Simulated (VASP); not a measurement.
# BeZn2Se3 (I-4m2) in VASP: further runs

Runs on BeZn2Se3. Level: PBE. Tasks: single point, relaxation of cell and atoms.

Program: VASP 6.6.1. These are calculated values, not measurements. Logs are shortened: lines on timing, memory, paths and dates and some standing lists are left out, and cuts for length are marked.

### Step 1. The cell of the first run

It takes space group I-4m2 (No. 119, tetragonal). Conventional cell: a = 3.853 Å, b = 3.853 Å, c = 16.346 Å, α = 90.00°, β = 90.00°, γ = 90.00°. Be (site symmetry -4m2) has 4 Se at 2.36 Å within 3.1 Å. Within 3.1 Å of Zn (site symmetry 2mm) lie 4 Se at 2.36 Å. Se (site symmetry 2mm) has 2 Be at 2.36 Å and 2 Zn at 2.36 Å within 3.1 Å. Within 3.1 Å of Se (site symmetry -4m2) lie 4 Zn at 2.36 Å.

### Step 2. Single point, PBE

INCAR

```
SYSTEM = BeZn2Se3
PREC = Accurate ; ENCUT = 520
EDIFF = 1E-6 ; ISMEAR = 0
SIGMA = 0.1 ; LREAL = .FALSE.
LASPH = .TRUE. ; NELM = 80
ALGO = Normal ; ISIF = 2
LWAVE = .FALSE. ; LCHARG = .FALSE.
GGA = PE ; NBANDS = 31
```

KPOINTS

```
Automatic mesh
0
G
  6 6 6
  0 0 0
```

POSCAR

```
BeZn2Se3
1.0
   -1.9264520500      1.9264520500      8.1732438500
    1.9264520500     -1.9264520500      8.1732438500
    1.9264520500      1.9264520500     -8.1732438500
Be Zn Se
1 2 3
Direct
    0.0000000000      0.0000000000      0.0000000000
    0.6666666700      0.6666666700      0.0000000000
    0.3333333300      0.3333333300      0.0000000000
    0.4166666700      0.9166666700      0.5000000000
    0.0833333300      0.5833333300      0.5000000000
    0.7500000000      0.2500000000      0.5000000000
```

Potentials or basis: VASP PAW PBE potentials, release 64 (Be, Zn, Se).

Launch:

```
cat potpaw_PBE.64/Be/POTCAR potpaw_PBE.64/Zn/POTCAR potpaw_PBE.64/Se/POTCAR > POTCAR
mpirun -np 1 vasp_std > vasp.out
```

OUTCAR:

```text
SYSTEM = BeZn2Se3
   PREC = Accurate
   ENCUT = 520
   EDIFF = 1E-6
   ISMEAR = 0
   LREAL = .FALSE.
   LASPH = .TRUE.
   NELM = 80
   ISIF = 2
   GGA = PE

 ion  position               nearest neighbor table
   1  0.000  0.000  0.000-   5 2.36   4 2.36   5 2.36   4 2.36
   2  0.667  0.667  0.000-   6 2.36   6 2.36   5 2.36   5 2.36
   3  0.333  0.333  0.000-   6 2.36   6 2.36   4 2.36   4 2.36
   4  0.417  0.917  0.500-   1 2.36   1 2.36   3 2.36   3 2.36
   5  0.083  0.583  0.500-   1 2.36   1 2.36   2 2.36   2 2.36
   6  0.750  0.250  0.500-   3 2.36   2 2.36   3 2.36   2 2.36

  LATTYP: Found a body centered tetragonal cell.
 ALAT       =     3.8529041000
 C/A-ratio  =     4.2426406876

  Lattice vectors:

 A1 = (  -1.9264520500,   1.9264520500,   8.1732438500)
 A2 = (   1.9264520500,  -1.9264520500,   8.1732438500)
 A3 = (   1.9264520500,   1.9264520500,  -8.1732438500)

Analysis of symmetry for initial positions (statically):
=====================================================================
 Subroutine PRICEL returns:
 Original cell was already a primitive cell.

 Routine SETGRP: Setting up the symmetry group for a
 body centered tetragonal supercell.

 Subroutine GETGRP returns: Found  8 space group operations
 (whereof  8 operations were pure point group operations)
 out of a pool of 16 trial point group operations.

The static configuration has the point symmetry D_2d.

Analysis of symmetry for dynamics (positions and initial velocities):
=====================================================================
 Subroutine PRICEL returns:
 Original cell was already a primitive cell.

 Routine SETGRP: Setting up the symmetry group for a
 body centered tetragonal supercell.

 Subroutine GETGRP returns: Found  8 space group operations
 (whereof  8 operations were pure point group operations)
 out of a pool of 16 trial point group operations.

The dynamic configuration has the point symmetry D_2d.

 Subroutine INISYM returns: Found  8 space group operations
 (whereof  8 operations are pure point group operations),
 and found     1 'primitive' translations

----------------------------------------------------------------------------------------

                                     Primitive cell

  volume of cell :     121.3307

  direct lattice vectors                    reciprocal lattice vectors
    -1.926452050  1.926452050  8.173243850     0.000000000  0.259544482  0.061175221
     1.926452050 -1.926452050  8.173243850     0.259544482  0.000000000  0.061175221
     1.926452050  1.926452050 -8.173243850     0.259544482  0.259544482  0.000000000

  length of vectors
     8.615355479  8.615355479  8.615355479     0.266656607  0.266656607  0.367051327

  position of ions in fractional coordinates (direct lattice)
     0.000000000  0.000000000  0.000000000
     0.666666670  0.666666670  0.000000000
     0.333333330  0.333333330  0.000000000
     0.416666670  0.916666670  0.500000000
     0.083333330  0.583333330  0.500000000
     0.750000000  0.250000000  0.500000000

  ion indices of the primitive-cell ions
   primitive index   ion index
                 1           1
                 2           2
                 3           3
                 4           4
                 5           5
                 6           6

----------------------------------------------------------------------------------------

 KPOINTS: Automatic mesh

Automatic generation of k-mesh.
 Grid dimensions read from file:
 generate k-points for:    6    6    6

 Generating k-lattice:

  Cartesian coordinates                     Fractional coordinates (reciprocal lattice)
     0.000000000  0.043257414  0.010195870     0.166666667  0.000000000  0.000000000
     0.043257414  0.000000000  0.010195870     0.000000000  0.166666667  0.000000000
     0.043257414  0.043257414  0.000000000     0.000000000  0.000000000  0.166666667

  Length of vectors
     0.044442768  0.044442768  0.061175221

  Shift w.r.t. Gamma in fractional coordinates (k-lattice)
     0.000000000  0.000000000  0.000000000

[... 53 lines left out ...]

 k-point     2 :       0.1667    0.0000    0.0000
  band No.  band energies     occupation
      1     -11.1383      2.00000
      2     -10.3491      2.00000
      3     -10.1448      2.00000
      4      -4.4073      2.00000
      5      -4.3524      2.00000
      6      -4.3369      2.00000
[... 23 lines left out ...]
     30       8.6084      0.00000
     31       9.7254      0.00000

 k-point     3 :       0.3333    0.0000   -0.0000
  band No.  band energies     occupation
      1     -10.7655      2.00000
      2     -10.2859      2.00000
      3     -10.0557      2.00000
      4      -4.3285      2.00000
      5      -4.3198      2.00000
      6      -4.3111      2.00000
[... 23 lines left out ...]
     30       9.4367      0.00000
     31       9.4830      0.00000

 k-point     4 :       0.5000    0.0000    0.0000
  band No.  band energies     occupation
      1     -10.4819      2.00000
      2     -10.2053      2.00000
      3     -10.1446      2.00000
      4      -4.3086      2.00000
      5      -4.2926      2.00000
      6      -4.2410      2.00000
[... 23 lines left out ...]
     30       9.2491      0.00000
     31       9.7227      0.00000

 k-point     5 :       0.1667    0.1667    0.0000
  band No.  band energies     occupation
      1     -10.9852      2.00000
      2     -10.3641      2.00000
      3     -10.0337      2.00000
      4      -4.3657      2.00000
      5      -4.3536      2.00000
      6      -4.3199      2.00000
[... 23 lines left out ...]
     30       9.0343      0.00000
     31       9.1974      0.00000
[... 542 lines left out ...]
     30       9.3270      0.00000
     31       9.6120      0.00000

 k-point    22 :      -0.1667    0.5000    0.1667
  band No.  band energies     occupation
      1     -10.7261      2.00000
      2     -10.3809      2.00000
      3     -10.0021      2.00000
      4      -4.3274      2.00000
      5      -4.3127      2.00000
      6      -4.3085      2.00000
[... 23 lines left out ...]
     30       9.3150      0.00000
     31      10.0566      0.00000

 k-point    23 :      -0.3333   -0.3333    0.1667
  band No.  band energies     occupation
      1     -10.9256      2.00000
      2     -10.5184      2.00000
      3      -9.9366      2.00000
      4      -4.3660      2.00000
      5      -4.3558      2.00000
      6      -4.3230      2.00000
[... 23 lines left out ...]
     30       8.9303      0.00000
     31       9.3243      0.00000

 k-point    24 :      -0.1667   -0.3333    0.1667
  band No.  band energies     occupation
      1     -11.0894      2.00000
      2     -10.5343      2.00000
      3     -10.0042      2.00000
      4      -4.4085      2.00000
      5      -4.3535      2.00000
      6      -4.3396      2.00000
[... 23 lines left out ...]
     30       8.5035      0.00000
     31       9.4569      0.00000

 [... further k-points ...]
[... 5 lines left out ...]
  --------------------------------------------------------------------------------------
  -------------------------------------------------------------------------------------
  Total        4.2103196      4.2103196      4.1582502      0.0000000      0.0000000      0.0000000
  in kB       55.5974392     55.5974392     54.9098605      0.0000000      0.0000000      0.0000000
  external PRESSURE =      55.3682463 kB  Pullay stress =       0.0000000 kB

 VOLUME and BASIS-vectors are now :
 -----------------------------------------------------------------------------
  energy-cutoff  :      520.00
  volume of cell :      121.33
      direct lattice vectors                 reciprocal lattice vectors
    -1.926452050  1.926452050  8.173243850     0.000000000  0.259544482  0.061175221
     1.926452050 -1.926452050  8.173243850     0.259544482  0.000000000  0.061175221
     1.926452050  1.926452050 -8.173243850     0.259544482  0.259544482  0.000000000

 POSITION                                       TOTAL-FORCE (eV/Angst)
 -----------------------------------------------------------------------------------
      0.00000      0.00000      0.00000        -0.000000     -0.000000      0.000000
      0.00000      0.00000     10.89766        -0.000000     -0.000000     -0.064449
      0.00000      0.00000      5.44883        -0.000000     -0.000000      0.064449
      1.92645      0.00000      6.81104        -0.000000     -0.000000      1.811483
      1.92645      0.00000      1.36221         0.000000      0.000000     -1.811483
      0.00000      1.92645      4.08662        -0.000000     -0.000000      0.000000
 -----------------------------------------------------------------------------------
    total drift:                               -0.000001      0.000001      0.000000

  FREE ENERGIE OF THE ION-ELECTRON SYSTEM (eV)
  ---------------------------------------------------
  free  energy   TOTEN  =       -20.2947395264 eV

  energy  without entropy=      -20.2947395264  energy(sigma->0) =      -20.29473953
```

Wall time 15 min (1 thread of Intel Xeon 8259CL, shared host); peak memory 0.59 GiB.

What came out:

- Free energy: -20.2947 eV
- Pressure: 5.5 GPa
- Largest force: 1.811 eV/Å
- Band gap on the k mesh: 2.21 eV

Forces in eV/Å, atoms in the order of the input:
```
Be   0.000  0.000  0.000
Zn   0.000  0.000 -0.064
Zn   0.000  0.000  0.064
Se   0.000  0.000  1.811
Se   0.000  0.000 -1.811
Se   0.000  0.000  0.000
```

Caveat: the cell stands under pressure; forces of over 1 eV/Å act on the atoms, so gaps and moduli don't describe the material at rest. A k mesh can miss the band edges.

### Step 3. Single point, PBE

This run uses another cell than the first one, of 21.35 Å³/atom.

INCAR

```
SYSTEM = BeZn2Se3
  PREC = Accurate
  ENCUT = 520
  EDIFF = 1E-6
  ISMEAR = 0
  SIGMA = 0.1
  LREAL = .FALSE.
  LASPH = .TRUE.
  NELM = 100
  ALGO = Normal
  ISIF = 2
  LWAVE = .FALSE.
  LCHARG = .FALSE.
  GGA = PE
  NBANDS = 31
```

KPOINTS is that of step 2.

POSCAR

```
BeZn2Se3
1.0
   -1.9525915839      1.9525915839      8.4013816244
    1.9525915839     -1.9525915839      8.4013816244
    1.9525915839      1.9525915839     -8.4013816244
Be Zn Se
1 2 3
Direct
    0.0000000000      0.0000000000      0.0000000000
    0.6613898402      0.6613898402      0.0000000000
    0.3386101598      0.3386101598      0.0000000000
    0.4280550088      0.9280550088      0.5000000000
    0.0719449912      0.5719449912      0.5000000000
    0.7500000000      0.2500000000      0.5000000000
```

Potentials or basis: VASP PAW PBE potentials, release 64 (Be, Zn, Se).

Launch:

```
cat potpaw_PBE.64/Be/POTCAR potpaw_PBE.64/Zn/POTCAR potpaw_PBE.64/Se/POTCAR > POTCAR
mpirun -np 1 vasp_std > vasp.out
```

Wall time 16 min (1 thread of Intel Xeon 8259CL, shared host); peak memory 0.72 GiB.

Results (log left out):

- Free energy: -20.7507 eV
- Pressure: 0.2 GPa
- Largest force: 0.018 eV/Å
- Band gap on the k mesh: 1.83 eV

Forces on the atoms (eV/Å):
```
Be   0.000  0.000  0.000
Zn   0.000  0.000 -0.002
Zn   0.000  0.000  0.002
Se   0.000  0.000  0.018
Se   0.000  0.000 -0.018
Se   0.000  0.000  0.000
```

Levels at points of the mesh, in eV from the valence-band top:
| k point | band 18 | band 19 | band 20 | band 21 | band 22 | band 23 | band 24 | band 25 | band 26 | band 27 |
| --- | --- | --- | --- | --- | --- | --- | --- | --- | --- | --- |
| (0.00, 0.00, 0.00) | -1.49 | -1.49 | -0.24 | 0.00 | 0.00 | 1.83 | 2.95 | 3.66 | 4.12 | 4.41 |
| (0.50, 0.00, 0.00) | -2.13 | -1.68 | -0.99 | -0.74 | -0.62 | 2.78 | 3.91 | 4.03 | 5.70 | 5.95 |
| (0.50, 0.50, 0.00) | -2.86 | -2.71 | -2.68 | -2.26 | -2.26 | 2.84 | 3.33 | 4.41 | 4.42 | 4.68 |
| (0.50, 0.50, 0.50) | -1.67 | -0.90 | -0.90 | -0.53 | -0.53 | 2.67 | 3.60 | 3.63 | 4.05 | 4.37 |

### Step 4. Relaxation of cell and atoms, PBE

INCAR

```
SYSTEM = BeZn2Se3
ALGO     = Normal         ! electronic algorithm
EDIFF    = 1E-6           ! SCF threshold, eV
EDIFFG   = -0.04          ! ionic threshold
ENCUT    = 600            ! plane-wave cutoff, eV
GGA      = PE             ! functional
IBRION   = 2              ! ionic algorithm
ISIF     = 3              ! what is computed and relaxed
ISMEAR   = 0              ! smearing method
LASPH    = .TRUE.         ! aspherical terms in the spheres
LCHARG   = .FALSE.        ! write CHGCAR
LREAL    = .FALSE.        ! projectors in reciprocal space
LWAVE    = .FALSE.        ! write WAVECAR
NELM     = 60             ! most SCF steps
NSW      = 90             ! ionic steps
PREC     = Accurate       ! precision mode
SIGMA    = 0.1            ! smearing width, eV
```

KPOINTS

```
k-points
0
G
  6 6 6
  0 0 0
```

POSCAR

```
BeZn2Se3
1.0
   -1.9264520500      1.9264520500      8.1732438500
    1.9264520500     -1.9264520500      8.1732438500
    1.9264520500      1.9264520500     -8.1732438500
Be Zn Se
1 2 3
Direct
    0.0000000000      0.0000000000      0.0000000000
    0.6666666700      0.6666666700      0.0000000000
    0.3333333300      0.3333333300      0.0000000000
    0.4166666700      0.9166666700      0.5000000000
    0.0833333300      0.5833333300      0.5000000000
    0.7500000000      0.2500000000      0.5000000000
```

Launch:

```
cat potpaw_PBE.64/Be/POTCAR potpaw_PBE.64/Zn/POTCAR potpaw_PBE.64/Se/POTCAR > POTCAR
mpirun -np 1 vasp_std > vasp.out
```

Wall time 75 min (1 thread of Intel Xeon 8259CL, shared host); peak memory 0.84 GiB.

The run converged. Its results:

* Free energy: -20.7498 eV
* Relaxed volume: 21.39 Å³/atom
* Relaxed cell: a = 8.837 Å, b = 8.837 Å, c = 8.837 Å, α = 154.44°, β = 154.44°, γ = 36.47°
* Space group after relaxing (to 0.1 Å): I-4m2 (No. 119)
* Energy gained by relaxing: 75.9 meV/atom
* Ionic steps: 8
* Pressure after relaxing: 0.1 GPa
* Largest force after relaxing: 0.013 eV/Å
* Band gap on the k mesh: 1.83 eV

Forces in eV/Å, atoms in the order of the input:
```
Be   0.000  0.000  0.000
Zn   0.000  0.000  0.013
Zn   0.000  0.000 -0.013
Se   0.000  0.000 -0.008
Se   0.000  0.000  0.008
Se   0.000  0.000  0.000
```

Stress tensor (GPa, compression positive):
```
0.11 0.00 0.00
0.00 0.11 0.00
0.00 0.00 0.19
```

The path:
| step | energy change (eV) | largest force (eV/Å) | pressure (GPa) | volume (Å³) |
| --- | --- | --- | --- | --- |
| 1 | 0.0000 | 1.8118 | 5.53 | 121.33 |
| 2 | -0.3196 | 0.5981 | -2.00 | 134.00 |
| 3 | -0.3218 | 0.6860 | -1.43 | 132.83 |
| 4 | -0.3959 | 0.3820 | -0.73 | 130.72 |
| 5 | -0.4366 | 0.4050 | 0.51 | 127.71 |
| 6 | -0.4536 | 0.1336 | 0.02 | 128.57 |
| 7 | -0.4550 | 0.0633 | -0.17 | 128.91 |
| 8 | -0.4555 | 0.0130 | 0.14 | 128.34 |

Final structure:
```
CELL_PARAMETERS angstrom
-1.95519 1.95519 8.39339
1.95519 -1.95519 8.39339
1.95519 1.95519 -8.39339
ATOMIC_POSITIONS crystal
Be 0.00000 0.00000 0.00000
Zn 0.66120 0.66120 0.00000
Zn 0.33880 0.33880 0.00000
Se 0.42828 0.92828 0.50000
Se 0.07172 0.57172 0.50000
Se 0.75000 0.25000 0.50000
```

Levels at points of the mesh, in eV from the valence-band top:
```csv
k point,band 18,band 19,band 20,band 21,band 22,band 23,band 24,band 25,band 26
"(0.00, 0.00, 0.00)",-1.48,-1.48,-0.23,0.00,0.00,1.83,2.94,3.66,4.11
"(0.50, 0.00, 0.00)",-2.11,-1.70,-0.97,-0.75,-0.61,2.78,3.89,4.02,5.69
"(0.50, 0.50, 0.00)",-2.84,-2.70,-2.67,-2.24,-2.24,2.86,3.34,4.42,4.43
"(0.50, 0.50, 0.50)",-1.66,-0.90,-0.90,-0.53,-0.53,2.66,3.60,3.61,4.05
```

A k mesh can miss the band edges.

### Step 5. Single point, PBE (19.44 Å³/atom)

This run uses another cell than the first one, of 19.44 Å³/atom.

INCAR

```
SYSTEM = BeZn2Se3
  PREC = Accurate
  ENCUT = 520
  EDIFF = 1E-6
  ISMEAR = 0
  SIGMA = 0.02
  LREAL = .FALSE.
  LASPH = .TRUE.
  NELM = 100
  ALGO = Normal
  ISIF = 2
  LWAVE = .FALSE.
  LCHARG = .TRUE.
  GGA = PE
  LELF = .TRUE.
  LVHAR = .TRUE.
  NBANDS = 31
```

KPOINTS

```
Automatic mesh
0
G
  10 10 10
  0 0 0
```

POSCAR

```
BeZn2Se3
1.0
   -1.8901188563      1.8901188563      8.1625758344
    1.8901188563     -1.8901188563      8.1625758344
    1.8901188563      1.8901188563     -8.1625758344
Be Zn Se
1 2 3
Direct
    0.0000000000      0.0000000000      0.0000000000
    0.6610492196      0.6610492196      0.0000000000
    0.3389507804      0.3389507804      0.0000000000
    0.4287215790      0.9287215790      0.5000000000
    0.0712784210      0.5712784210      0.5000000000
    0.7500000000      0.2500000000      0.5000000000
```

Launch:

```
cat potpaw_PBE.64/Be/POTCAR potpaw_PBE.64/Zn/POTCAR potpaw_PBE.64/Se/POTCAR > POTCAR
mpirun -np 1 vasp_std > vasp.out
```

Wall time 44 min (1 thread of Intel Xeon 8259CL, shared host); peak memory 0.77 GiB.

It converged, with:

| Quantity | Value |
| --- | --- |
| Free energy | -20.4993 eV |
| Pressure | 7.5 GPa |
| Largest force | 0.016 eV/Å |
| Band gap on the k mesh | 2.26 eV |

Forces on the atoms (eV/Å):
```
Be   0.000  0.000  0.000
Zn   0.000  0.000  0.003
Zn   0.000  0.000 -0.003
Se   0.000  0.000  0.016
Se   0.000  0.000 -0.016
Se   0.000  0.000  0.000
```

Levels at points of the mesh, in eV from the valence-band top:
| k point | band 20 | band 21 | band 22 | band 23 | band 24 | band 25 |
| --- | --- | --- | --- | --- | --- | --- |
| (0.00, 0.00, 0.00) | -0.32 | 0.00 | 0.00 | 2.26 | 2.77 | 3.53 |
| (0.50, 0.00, 0.00) | -1.16 | -0.86 | -0.71 | 2.97 | 4.05 | 4.33 |
| (0.50, 0.50, 0.00) | -3.11 | -2.62 | -2.60 | 2.61 | 3.28 | 4.32 |
| (0.50, 0.50, 0.50) | -1.05 | -0.63 | -0.63 | 2.49 | 3.62 | 3.91 |

Caveat: the cell stands under pressure. A k mesh can miss the band edges.

### Step 6. Summary

```tsv
task	cell	k mesh	cutoff (eV)	smearing	gap on the mesh (eV)	pressure (GPa)	largest force (eV/Å)
single point	a = 8.615 Å, angles 154.2, 154.2, 36.9°, 6 atoms, atomic positions A	6 × 6 × 6	520	gaussian 0.1 eV	2.21	5.5	1.81
single point	a = 8.844 Å, angles 154.5, 154.5, 36.4°, 6 atoms, atomic positions B	6 × 6 × 6	520	gaussian 0.1 eV	1.83	0.2	0.02
relaxation of cell and atoms	relaxed from a = 8.615 Å, angles 154.2, 154.2, 36.9°, 6 atoms, atomic positions A	6 × 6 × 6	600	gaussian 0.1 eV	1.83	0.1	0.01
single point	a = 8.589 Å, angles 154.6, 154.6, 36.3°, 6 atoms, atomic positions C	10 × 10 × 10	520	gaussian 0.02 eV	2.26	7.5	0.02
```

Alike in all rows: level PBE; potentials or basis VASP PAW PBE potentials, release 64 (Be, Zn, Se); no spin polarisation.

Caveats: the cell stands under pressure (at least some runs); forces of over 1 eV/Å act on the atoms, so gaps and moduli don't describe the material at rest (at least some runs).

Absolute energies hang on the potentials; compare differences alone.
